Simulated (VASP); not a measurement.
Here is a VASP 6.6.1 calculation.

Contents of INCAR:

```
SYSTEM = Ag
PREC = Accurate
ENCUT = 500
EDIFF = 1E-6
ISMEAR = -1
SIGMA = 0.05
LREAL = .False.
LASPH = .True.
NELM = 120
ALGO = Normal
ISIF = 2
LWAVE = .False.
LCHARG = .False.
GGA = PS
NBANDS = 12
GGA_COMPAT = .False.
```

Contents of KPOINTS:

```
regular mesh
0
Gamma
  11 11 11
  0 0 0
```

POSCAR

```
Ag
1.0
    0.0000000000      2.0251286412      2.0251286412
    2.0251286412      0.0000000000      2.0251286412
    2.0251286412      2.0251286412      0.0000000000
Ag
1
Direct
    0.0000000000      0.0000000000      0.0000000000
```

Potentials or basis: VASP PAW PBE potentials, release 64 (Ag).

Command:

```bash
$ cat potpaw_PBE.64/Ag/POTCAR > POTCAR
$ mpirun -np 1 vasp_std > vasp.out
```

Problem. Predict the pressure.

Solution. -0.2 GPa.

Problem. What does it give for the band gap on the k mesh?

Solution. Zero (an odd number of electrons rules out a gap without spin polarisation).

Caveat: the PAW data sets were made with another functional, which shifts forces and pressure a little.

Time and hardware: the PBEsol single point behind this took 9.1 s of wall time on one MPI rank of Intel Xeon 8481C. The host was shared with other jobs, which can slow a run.
